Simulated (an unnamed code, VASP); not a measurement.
## TiAl in VASP and in the unnamed code

The input INCAR:

```
SYSTEM = TiAl
PREC = Accurate
ENCUT = 520
EDIFF = 1E-7
ISMEAR = 0
SIGMA = 0.15
LREAL = .False.
LASPH = .True.
NELM = 60
ALGO = Fast
ISIF = 2
LWAVE = .False.
LCHARG = .False.
NBANDS = 14
```

KPOINTS

```
Automatic mesh
0
Gamma
  14 14 14
  0 0 0
```

File POSCAR:

```
TiAl
1.0
    3.0381738569      0.0000000000      0.0000000000
    0.0000000000      3.0381738569      0.0000000000
    0.0000000000      0.0000000000      3.1240862282
Ti Al
1 1
Direct
    0.0000000000      0.0000000000      0.0000000000
    0.5000000000      0.5000000000      0.5000000000
```

Input for the unnamed code:

```yaml
crystal:
  lattice:
    - [3.0381738569, 0.0, 0.0]
    - [0.0, 3.0381738569, 0.0]
    - [0.0, 0.0, 3.1240862282]
  atoms:
    - { symbol: Ti, position: [0.0, 0.0, 0.0] }
    - { symbol: Al, position: [0.5, 0.5, 0.5] }
basis:
  ecutwfc: 520.0
kpoints:
  mp_grid: { grid: [14, 14, 14] }
hamiltonian:
  xc: lda
  pseudopotentials: { kind: paw, paw: { folder: soft_1 } }
scf:
  occupations: { method: gaussian, width: 0.15 }
output:
  forces: true
  stress: true
  eigenvalues: true
```

Change from the starting cell: normal strain along x -0.0275, normal strain along y -0.0275.

Alike in both runs: task single point; functional LDA; k mesh 14 × 14 × 14; occupations gaussian, width 0.15 eV; no spin polarisation.

|  | VASP | unnamed code |
| --- | --- | --- |
| version | VASP 6.6.1 | unnamed code |
| potentials or method | VASP PAW LDA potentials, release 64 (Ti_sv, Al), cutoff 520 eV | scalar-relativistic, plane waves, PAW |
| valence electrons in the cell | 15 | 15 |

|  | VASP | unnamed code | unnamed code less VASP |
| --- | --- | --- | --- |
| gap on the k mesh at the Fermi level (eV) | none | none | - |
| pressure (GPa) | 8.1 | 7.9 | -0.19 |
| traceless stress, the component that is largest in VASP (GPa) | 1.55 | 1.54 | -0.007 |

LDA's correlation is that of Perdew and Zunger in VASP and of Perdew and Wang (1992) in the unnamed code. A gap of «none» marks a metal or a gap that the smearing closes.

Run times:

- unnamed code: 2.6 s of wall time on 1 thread of an AMD EPYC 9R45 (Zen 5), started by `dft run input.yaml --threads 1 --pin off --max-ram 2048MiB --backend cpu --events-out ev --progress --plain --runs-dir out`.

Each run was timed once on a host shared with other jobs, which can slow it. A run may also have computed things that aren't shown. The unnamed code was a development build. These times show the scale of the cost.
